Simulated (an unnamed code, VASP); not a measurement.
# CdSiN2: VASP beside the unnamed code

```
Cd Si N
1.0
     1.59518    0.92098    5.67205
    -1.59518    0.92098    5.67205
     0.00000   -1.84196    5.67205
Cd Si N
1 1 2
Direct
  0.99780 0.99780 0.99780
  0.49250 0.49250 0.49250
  0.39703 0.39703 0.39703
  0.86268 0.86268 0.86268
```

Change from the starting cell: epitaxial_xy strain +2.0%.

Alike in both runs: task single point; functional r2SCAN; k mesh 10 × 10 × 10; occupations fermi-dirac, width 0.02 eV; no spin polarisation.

```csv
,VASP,unnamed code
version,VASP 6.6.1,unnamed code
potentials or method,"VASP PAW PBE potentials, release 64 (Cd, Si, N)","plane waves, PAW"
plane-wave cutoff (eV),520,500
valence electrons in the cell,26,34
```

```tsv
	VASP	unnamed code	unnamed code less VASP
pressure (GPa)	-2.4	-3.6	-1.14
traceless stress, the component that is largest in VASP (GPa)	3.49	3.59	+0.097
rms of the force components (eV/Å)	0.054	0.001	-0.0532
```

VASP's potentials were made for PBE, not for r2SCAN. Atom by atom the forces differ by 0.054 eV/Å (rms over components). VASP's potentials hold 26 valence electrons a cell and the unnamed code's 34, so a difference there can come from the potentials and not from the codes.
